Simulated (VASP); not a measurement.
# BN (P6_3/mmc) in VASP: notebook, part 2 of 2

VASP 6.6.1. Earlier steps stand in the parts before.

### 4 Relaxation of cell and atoms, PBE+D3(BJ)

This run uses another cell than the first one, of 8.97 Å³/atom.

INCAR reads:

```
  PREC = Accurate
  ENCUT = 600
  EDIFF = 1E-7
  ISMEAR = 0
  SIGMA = 0.02
  LREAL = False
  LASPH = True
  NELM = 120
  ALGO = Normal
  ISIF = 3
  LWAVE = False
  LCHARG = False
  GGA = PE
  IVDW = 12
  IBRION = 2
  NSW = 100
  EDIFFG = -0.002
  GGA_COMPAT = False
  NELMIN = 4
```

KPOINTS reads:

```
Automatic mesh
0
Gamma
  12 12 4
```

POSCAR reads:

```
BN
1.0
    2.4982400000      0.0000000000      0.0000000000
   -1.2491200000      2.1635393048      0.0000000000
    0.0000000000      0.0000000000      6.6357000000
B N
2 2
Direct
    0.3333333333      0.6666666667      0.2500000000
    0.6666666667      0.3333333333      0.7500000000
    0.3333333333      0.6666666667      0.7500000000
    0.6666666667      0.3333333333      0.2500000000
```

Potentials or basis: VASP PAW PBE potentials, release 64 (B, N).

The run is started by

```
$ cat potpaw_PBE.64/B/POTCAR potpaw_PBE.64/N/POTCAR > POTCAR
$ mpirun -np 1 vasp_std > vasp.out
```

OUTCAR:

```text
PREC = Accurate
   ENCUT = 600
   EDIFF = 1E-7
   ISMEAR = 0
   LREAL = False
   LASPH = True
   NELM = 120
   ISIF = 3
   GGA = PE
   IVDW = 12
   IBRION = 2
   NSW = 100
   EDIFFG = -0.002
   NELMIN = 4
 IVDW          = 12

 ion  position               nearest neighbor table
   1  0.333  0.667  0.250-   4 1.44   4 1.44   4 1.44
   2  0.667  0.333  0.750-   3 1.44   3 1.44   3 1.44
   3  0.333  0.667  0.750-   2 1.44   2 1.44   2 1.44
   4  0.667  0.333  0.250-   1 1.44   1 1.44   1 1.44

  LATTYP: Found a hexagonal cell.
 ALAT       =     2.4982400000
 C/A-ratio  =     2.6561499296

  Lattice vectors:

 A1 = (   2.4982400000,   0.0000000000,   0.0000000000)
 A2 = (  -1.2491200000,   2.1635393048,   0.0000000000)
 A3 = (   0.0000000000,   0.0000000000,   6.6357000000)

Analysis of symmetry for initial positions (statically):
=====================================================================
 Subroutine PRICEL returns:
 Original cell was already a primitive cell.

 Routine SETGRP: Setting up the symmetry group for a
 hexagonal supercell.

 Subroutine GETGRP returns: Found 24 space group operations
 (whereof 12 operations were pure point group operations)
 out of a pool of 24 trial point group operations.

The static configuration has the point symmetry D_3d.
 The point group associated with its full space group is D_6h.

Analysis of symmetry for dynamics (positions and initial velocities):
=====================================================================
 Subroutine PRICEL returns:
 Original cell was already a primitive cell.

 Routine SETGRP: Setting up the symmetry group for a
 hexagonal supercell.

 Subroutine GETGRP returns: Found 24 space group operations
 (whereof 12 operations were pure point group operations)
 out of a pool of 24 trial point group operations.

The dynamic configuration has the point symmetry D_3d.
 The point group associated with its full space group is D_6h.

 Subroutine INISYM returns: Found 24 space group operations
 (whereof 12 operations are pure point group operations),
 and found     1 'primitive' translations

----------------------------------------------------------------------------------------

                                     Primitive cell

[... 126 lines left out ...]
 non-spin polarized calculation
 Gauss-broadening in eV      SIGMA  =   0.02
  energy-cutoff  :      600.00
  volume of cell :       35.87
 maximum number of plane-waves:      1224
 NGX is ok and might be reduce to    20

--------------------------------------- Ionic step        1  -------------------------------------------

 number of electron      15.9999998 magnetization

 Free energy of the ion-electron system (eV)
  ---------------------------------------------------
  ext. energy  EPLUGINS =         0.00000000
  ---------------------------------------------------
  free energy    TOTEN  =       -35.15342226 eV

  energy without entropy =      -35.15342226  energy(sigma->0) =      -35.15342226

------------------------ aborting loop because EDIFF is reached ----------------------------------------

 Edisp (eV)   -0.56768

 E8    (eV) :    -0.1663
[... 111 lines left out ...]
  FREE ENERGIE OF THE ION-ELECTRON SYSTEM (eV)
  ---------------------------------------------------
  free  energy   TOTEN  =       -35.7237006557 eV

  energy  without entropy=      -35.7237006557  energy(sigma->0) =      -35.72370066

[... ionic steps 4 to 8 ...]

--------------------------------------- Ionic step        9  -------------------------------------------

 number of electron      15.9999998 magnetization

------------------------ aborting loop because EDIFF is reached ----------------------------------------
[... 79 lines left out ...]
--------------------------------------- Ionic step       11  -------------------------------------------

 number of electron      15.9999998 magnetization

 Free energy of the ion-electron system (eV)
  ---------------------------------------------------
  ext. energy  EPLUGINS =         0.00000000
  ---------------------------------------------------
  free energy    TOTEN  =       -35.15198911 eV

  energy without entropy =      -35.15198911  energy(sigma->0) =      -35.15198911

 E-fermi :   2.5145     XC(G=0): -10.1467

 val. band max:        2.3706991238   @ k =   0.3333   0.2500   0.0000
 cond. band min:       6.6160036899   @ k =   0.5000   0.0000   0.0000
 fundamental gap:      4.2453045661
 Fermi energy:         2.5144657084

 k-point     1 :       0.0000    0.0000    0.0000
  band No.  band energies     occupation
      1     -15.4344      2.00000
      2     -15.1108      2.00000
      3      -3.8940      2.00000
      4      -1.6354      2.00000
      5       1.0276      2.00000
      6       1.0276      2.00000
      7       1.0697      2.00000
      8       1.0697      2.00000
      9       7.7033      0.00000
     10      12.8146      0.00000
     11      13.8809      0.00000
     12      13.8809      0.00000
[... 331 lines left out ...]
 k-point    24 :       0.3333    0.0000    0.2500
  band No.  band energies     occupation
      1     -13.4164      2.00000
      2     -13.2519      2.00000
      3      -4.5223      2.00000
      4      -4.4568      2.00000
      5      -1.2154      2.00000
      6      -1.1663      2.00000
      7      -0.8497      2.00000
      8       0.4420      2.00000
      9       9.1860      0.00000
     10       9.8154      0.00000
     11      11.3767      0.00000
     12      12.5582      0.00000

 [... further k-points ...]

------------------------ aborting loop because EDIFF is reached ----------------------------------------

 Edisp (eV)   -0.57215

 E8    (eV) :    -0.1678
[... 27 lines left out ...]
  FREE ENERGIE OF THE ION-ELECTRON SYSTEM (eV)
  ---------------------------------------------------
  free  energy   TOTEN  =       -35.7241359021 eV

  energy  without entropy=      -35.7241359021  energy(sigma->0) =      -35.72413590

 reached required accuracy - stopping structural energy minimisation
```

OSZICAR:

```text
N       E                     dE             d eps       ncg     rms          rms(c)
DAV:   1     0.774865924738E+02    0.77487E+02   -0.90578E+03  1368   0.139E+03
DAV:   2    -0.334375478162E+02   -0.11092E+03   -0.10113E+03  2036   0.295E+02
DAV:   3    -0.387008141130E+02   -0.52633E+01   -0.52111E+01  1728   0.666E+01
[... 89 lines left out ...]
DAV:   1    -0.351520001408E+02    0.31988E-03   -0.53041E-04  1524   0.244E-01    0.247E-02
DAV:   2    -0.351519901652E+02    0.99757E-05   -0.19848E-05  1708   0.450E-02    0.102E-02
DAV:   3    -0.351519891738E+02    0.99141E-06   -0.39582E-06  1644   0.166E-02    0.340E-03
DAV:   4    -0.351519890517E+02    0.12207E-06   -0.58018E-07  1640   0.704E-03    0.158E-03
DAV:   5    -0.351519891062E+02   -0.54519E-07   -0.11136E-07   764   0.312E-03
  11 F= -.35724136E+02 E0= -.35724136E+02  d E =-.191817E-06
```

It took 2.1 min on 1 thread of Intel Xeon 8481C, shared host; peak memory 0.18 GiB.

Results:

```yaml
Free_energy: -35.7241 eV
Relaxed_volume: 8.92 Å³/atom
Relaxed_cell: a = 2.506 Å, b = 2.506 Å, c = 6.558 Å, α = 90.00°, β = 90.00°, γ = 120.00°
Space_group_after_relaxing_to_0.1_Å: P6_3/mmc (No. 194)
Energy_gained_by_relaxing: 0.8 meV/atom
Ionic_steps: 11
Pressure_after_relaxing: 0.0 GPa
Band_gap_on_the_k_mesh: 4.25 eV (least direct gap 4.63 eV)
Dispersion_energy_per_atom: -0.143 eV
```

Step by step:
```csv
step,energy change (eV),largest force (eV/Å),pressure (GPa),volume (Å³)
1,0.0000,0.0000,2.25,35.87
2,0.0069,0.0000,-4.49,36.52
3,-0.0026,0.0000,-0.13,36.09
4,-0.0026,0.0000,-0.08,36.09
5,-0.0027,0.0000,-0.07,36.06
6,-0.0028,0.0000,-0.05,35.98
7,-0.0030,0.0000,-0.01,35.81
8,-0.0029,0.0000,0.08,35.48
9,-0.0030,0.0000,0.03,35.67
10,-0.0030,0.0000,-0.22,35.70
11,-0.0030,0.0000,0.00,35.68
```

Final structure:
```cif
data_structure
_symmetry_space_group_name_H-M 'P 1'
_symmetry_Int_Tables_number 1
_cell_length_a 2.5063
_cell_length_b 2.5063
_cell_length_c 6.5582
_cell_angle_alpha 90.000
_cell_angle_beta 90.000
_cell_angle_gamma 120.000
_cell_volume 35.68
loop_
_atom_site_label
_atom_site_type_symbol
_atom_site_fract_x
_atom_site_fract_y
_atom_site_fract_z
_atom_site_occupancy
B1 B 0.33333 0.66667 0.25000 1
B2 B 0.66667 0.33333 0.75000 1
N1 N 0.33333 0.66667 0.75000 1
N2 N 0.66667 0.33333 0.25000 1
```

### 5 Single point, PBE+D3(BJ) (8.73 Å³/atom)

This run uses another cell than the first one, of 8.73 Å³/atom.

INCAR reads:

```
PREC = Accurate
ENCUT = 600
EDIFF = 1E-6
ISMEAR = 0
SIGMA = 0.02
LREAL = F
LASPH = T
NELM = 120
ALGO = Normal
ISIF = 2
LWAVE = F
LCHARG = T
GGA = PE
IVDW = 12
LELF = T
LVHAR = T
NBANDS = 16
GGA_COMPAT = F
```

KPOINTS reads:

```
regular mesh
0
Gamma
  12 12 4
```

POSCAR reads:

```
BN
1.0
    2.5041381087      0.0000000000      0.0000000000
   -1.2520690543      2.1686472167      0.0000000000
    0.0000000000      0.0000000000      6.4293462896
B N
2 2
Direct
    0.3333333333      0.6666666667      0.2500000000
    0.6666666667      0.3333333333      0.7500000000
    0.3333333333      0.6666666667      0.7500000000
    0.6666666667      0.3333333333      0.2500000000
```

The run is started by

```
$ cat potpaw_PBE.64/B/POTCAR potpaw_PBE.64/N/POTCAR > POTCAR
$ mpirun -np 1 vasp_std > vasp.out
```

Run time: 24 s. Hardware: 1 thread of Intel Xeon 8481C, shared host; peak memory 0.18 GiB.

It converged, with:

```yaml
Free_energy: -35.7208 eV
Pressure: 0.9 GPa
Band_gap_on_the_k_mesh: 4.20 eV (least direct gap 4.58 eV)
Dispersion_energy_per_atom: -0.147 eV
```

Stress tensor (GPa, compression positive):
```
0.95 0.00 0.00
0.00 0.95 0.00
0.00 0.00 0.73
```

Levels at points of the mesh, in eV from the valence-band top:
```tsv
k point	band 4	band 5	band 6	band 7	band 8	band 9	band 10	band 11	band 12	band 13
(0.00, 0.00, 0.00)	-3.91	-1.36	-1.36	-1.31	-1.31	5.45	10.66	11.50	11.50	11.66
(0.50, 0.00, 0.00)	-8.86	-4.18	-4.09	-1.58	-0.38	4.20	5.77	9.54	9.89	12.85
(0.00, 0.00, 0.50)	-5.30	-1.34	-1.34	-1.34	-1.34	7.99	7.99	11.58	11.58	11.58
(0.50, 0.00, 0.50)	-8.91	-4.14	-4.14	-0.95	-0.95	4.70	4.70	9.91	9.91	13.75
```

### 6 Summary

```tsv
task	cell	gap on the mesh (eV)	pressure (GPa)
single point	a = 2.498, b = 2.498, c = 6.064 Å, angles 90.0, 90.0, 120.0°, 4 atoms	4.11	4.1
single point	a = 2.511, b = 2.511, c = 7.188 Å, angles 90.0, 90.0, 120.0°, 4 atoms	4.38	-1.5
relaxation of cell and atoms	relaxed from a = 2.498, b = 2.498, c = 6.636 Å, angles 90.0, 90.0, 120.0°, 4 atoms	4.25	0.0
single point	a = 2.504, b = 2.504, c = 6.429 Å, angles 90.0, 90.0, 120.0°, 4 atoms	4.20	0.9
```

Alike in all rows: level PBE+D3(BJ); potentials or basis VASP PAW PBE potentials, release 64 (B, N); no spin polarisation; k mesh 12 × 12 × 4; cutoff (eV) 600; smearing gaussian 0.02 eV.

Caveats: the cell stands under pressure (at least some runs).

Total energies depend on the potentials used, so only differences within one code and one set of settings carry meaning.
